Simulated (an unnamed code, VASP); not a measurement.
# NbTe in VASP and in the unnamed code

```xyz
2
Lattice="3.5627 0.0000 0.0000 0.0000 3.5627 0.0000 0.0000 0.0000 3.4257" Properties=species:S:1:pos:R:3 pbc="T T T"
Nb    1.7814    1.7814    1.7128
Te    0.0000    0.0000    0.0000
```

Alike in both runs: functional PBE; k mesh 6 × 6 × 7; occupations fermi-dirac, width 0.05 eV; no spin polarisation.

```csv
,VASP,unnamed code
version,VASP 6.6.1,unnamed code
potentials or method,"VASP PAW PBE potentials, release 64 (Nb_sv, Te)",unnamed-code PAW
plane-wave cutoff (eV),500,420
valence electrons in the cell,19,29
task,single point,band structure
```

```tsv
	VASP	unnamed code	unnamed code less VASP
gap on the k mesh at the Fermi level (eV)	none	none	-
pressure (GPa)	-8.6	-8.4	+0.18
traceless stress, the component that is largest in VASP (GPa)	2.92	2.92	-0.006
```

A gap of «none» marks a metal or a gap that the smearing closes. VASP's potentials hold 19 valence electrons a cell and the unnamed code's 29, so a difference there can come from the potentials and not from the codes.

Spin-orbit coupling is off throughout.

Run times:

- unnamed code: 2.4 s of wall time on 2 threads of an Arm Neoverse V1, started by `dft run input.yaml --threads 2 --pin off --max-ram 5632MiB --backend cpu --events-out ev --progress --plain --runs-dir out`.

Each time is that of a single run on a shared host, so it is rough. A run may also have computed things that aren't shown. The unnamed code was a development build. These times show the scale of the cost.
